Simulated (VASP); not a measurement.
Write the native input for VASP 6.6.1 that does the following.

```
Task                   : single point
Functional             : PBEsol
Potentials or basis    : VASP PAW PBE potentials, release 64 (In_d, P)
Cutoff                 : 400 eV
k mesh                 : 6 × 4 × 6
Occupations            : fermi-dirac, width 0.05 eV
Spin                   : no spin polarisation
Dipole correction      : no
Further INCAR settings : ALGO = Normal; EDIFF = 1e-06; NBANDS = 26
```

The structure of InP lies in POSCAR:

```
InP
1.0
    2.9122460000     -2.9122460000      0.0000000000
    0.0000000000      0.0000000000      5.8244920000
   -2.9590740000     -2.9590740000      0.0000000000
In P
2 2
Direct
    0.0000000000      0.0000000000      0.0000000000
    0.5000000000      0.5000000000      0.5000000000
    0.0000000000      0.2500000000      0.5000000000
    0.5000000000      0.7500000000      0.0000000000
```

One way to write it, as run:

INCAR

```
  PREC = Accurate
  ENCUT = 400
  EDIFF = 1E-6
  ISMEAR = -1
  SIGMA = 0.05
  LREAL = F
  LASPH = T
  NELM = 120
  ALGO = Normal
  ISIF = 2
  LWAVE = F
  LCHARG = T
  GGA = PS
  LELF = T
  LVHAR = T
  NBANDS = 26
  GGA_COMPAT = F
```

KPOINTS

```
regular mesh
0
Gamma
  6 4 6
```

Potentials or basis: VASP PAW PBE potentials, release 64 (In_d, P).

Command:

```sh
$ cat potpaw_PBE.64/In_d/POTCAR potpaw_PBE.64/P/POTCAR > POTCAR
$ mpirun -np 1 vasp_std > vasp.out
```

It gave:

- Pressure: 0.8 GPa
- Largest force: 0.133 eV/Å
- Band gap on the k mesh: 0.60 eV

Caveat: semilocal functionals underestimate gaps, and a narrow one can read as zero; the PAW data sets were made with another functional, which shifts forces and pressure a little; spin-orbit coupling is left out, which moves the levels of the heavy elements.

Wall time 89 s on 1 thread of Intel Xeon 8481C, with other jobs on the host, peak memory 0.22 GiB.
